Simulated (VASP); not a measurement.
A run of VASP 6.6.1 is set up as follows.

Contents of INCAR:

```
SYSTEM = AlAs
ALGO     = Normal         ! electronic algorithm
EDIFF    = 1E-6           ! SCF threshold, eV
ENCUT    = 500            ! plane-wave cutoff, eV
GGA      = PS             ! functional
GGA_COMPAT= .FALSE.      
ISIF     = 2              ! what is computed and relaxed
ISMEAR   = 0              ! smearing method
LASPH    = .TRUE.         ! aspherical terms in the spheres
LCHARG   = .FALSE.        ! write CHGCAR
LREAL    = .FALSE.        ! projectors in reciprocal space
LWAVE    = .FALSE.        ! write WAVECAR
NBANDS   = 11             ! bands
NELM     = 120            ! most SCF steps
PREC     = Accurate       ! precision mode
SIGMA    = 0.01           ! smearing width, eV
```

Contents of KPOINTS:

```
k-points
0
G
  6 6 6
  0 0 0
```

The input POSCAR:

```
AlAs
1.0
   -0.0290130590      2.8366589528      2.8366589528
    2.8366589528     -0.0290130590      2.8366589528
    2.8366589528      2.8366589528     -0.0290130590
Al As
1 1
Direct
   -0.0007679317     -0.0007679317     -0.0007679317
    0.2507679317      0.2507679317      0.2507679317
```

Potentials or basis: VASP PAW PBE potentials, release 64 (Al, As).

Command:

```sh
$ cat potpaw_PBE.64/Al/POTCAR potpaw_PBE.64/As/POTCAR > POTCAR
$ mpirun -np 1 vasp_std > vasp.out
```

(1) Estimate the pressure.

(2) What does it give for the band gap on the k mesh?

Results:

(1) -0.7 GPa.

(2) 1.26 eV, indirect (least direct gap 1.72 eV).

Caveat: the PAW data sets were made with another functional, which shifts forces and pressure a little.

Timing: the PBEsol single point behind this (2 atoms in its input) took 17 s of wall time on one MPI rank of Intel Xeon 6975P-C (Granite Rapids). The host was shared, so the time is rough.
